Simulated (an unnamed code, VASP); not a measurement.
BeGa2C2: VASP beside the unnamed code

```xyz
5
Lattice="-1.9429 1.9429 3.7527 1.9429 -1.9429 3.7527 1.9429 1.9429 -3.7527" Properties=species:S:1:pos:R:3 pbc="T T T"
Be    0.0000    0.0000    0.0000
Ga    1.9429    0.0000    1.8763
Ga    0.0000    1.9429    1.8763
C     0.0000    0.0000    4.4894
C     0.0000    0.0000    3.0160
```

Change from the starting cell: species swapped into the LaSi2Pt2 type (I4/mmm, No. 139).

Alike in both runs: functional PBE; k mesh 14 × 14 × 14; occupations gaussian, width 0.1 eV; no spin polarisation.

The unnamed code relaxed the structure, and its values are those at the end. VASP's run is a single point on that final structure, the one shown.

|  | VASP | unnamed code |
| --- | --- | --- |
| version | VASP 6.6.1 | unnamed code |
| potentials or method | VASP PAW PBE potentials, release 64 (Be, Ga_d, C) | scalar-relativistic, plane waves, PAW |
| plane-wave cutoff (eV) | 520 | 420 |
| valence electrons in the cell | 36 | 36 |

The unnamed code gave:

* gap on the k mesh at the Fermi level (eV): none
* pressure (GPa): 0.0
* rms of the force components (eV/Å): 0.003

Q: Which values does VASP return?

A: gap on the k mesh at the Fermi level (eV): none; pressure (GPa): 0.2; rms of the force components (eV/Å): 0.007.

A gap of «none» marks a metal or a gap that the smearing closes.

Cost of the runs:

- unnamed code: 101 s of wall time on 1 thread of an Intel Xeon Platinum 8259CL (Skylake/Cascade Lake), started by `dft run input.yaml --threads 1 --pin off --max-ram 2560MiB --backend cpu --events-out ev --progress --plain --runs-dir out`.

Each run was timed once on a host shared with other jobs, which can slow it. The unnamed code's time covers its whole relaxation, of 4 steps. The unnamed code was a development build.
